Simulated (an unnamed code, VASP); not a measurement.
# WSe2 in VASP and in the unnamed code

```xyz
3
Lattice="3.2703 0.0000 0.0000 -1.6351 2.8321 0.0000 0.0000 0.0000 16.6612" Properties=species:S:1:pos:R:3 pbc="T T T"
W     0.0000    0.0000    0.0000
Se    0.0000    1.8319    1.6230
Se    0.0000    1.8881   14.9884
```

Alike in both runs: task single point; functional PBEsol; k mesh 12 × 12 × 2; occupations gaussian, width 0.05 eV; no spin polarisation.

```csv
,VASP,unnamed code
version,VASP 6.6.1,unnamed code
potentials or method,"VASP PAW PBE potentials, release 64 (W_sv, Se)","scalar-relativistic, plane waves, PAW"
plane-wave cutoff (eV),520,420
valence electrons in the cell,26,46
```

|  | VASP | unnamed code | unnamed code less VASP |
| --- | --- | --- | --- |
| gap on the k mesh at the Fermi level (eV) | 1.63 | 1.64 | +0.004 |
| least direct gap on the mesh (eV) | 1.63 | 1.64 | +0.004 |
| rms of the force components (eV/Å) | 0.516 | 0.498 | -0.0178 |

VASP's potentials were made for PBE, not for PBEsol. Atom by atom the forces differ by 0.031 eV/Å (rms over components). VASP's potentials hold 26 valence electrons a cell and the unnamed code's 46, so a difference there can come from the potentials and not from the codes.

Spin-orbit coupling is off throughout.

Time and hardware:

|  | VASP | unnamed code |
| --- | --- | --- |
| wall time | not given | 50 s |
| run on | 1 core | 1 thread |
| processor | Intel Xeon 8259CL | Intel Xeon at 2.5 GHz (Skylake/Cascade Lake) |
| launch command | `mpirun -np 1 vasp_std > vasp.out` | `dft run input.yaml --threads 1 --pin off --max-ram 2560MiB --backend cpu --events-out ev --progress --plain --runs-dir out` |

Each run was timed once on a shared host, so it is rough. A time includes anything else that the run computed. The unnamed code was a development build.
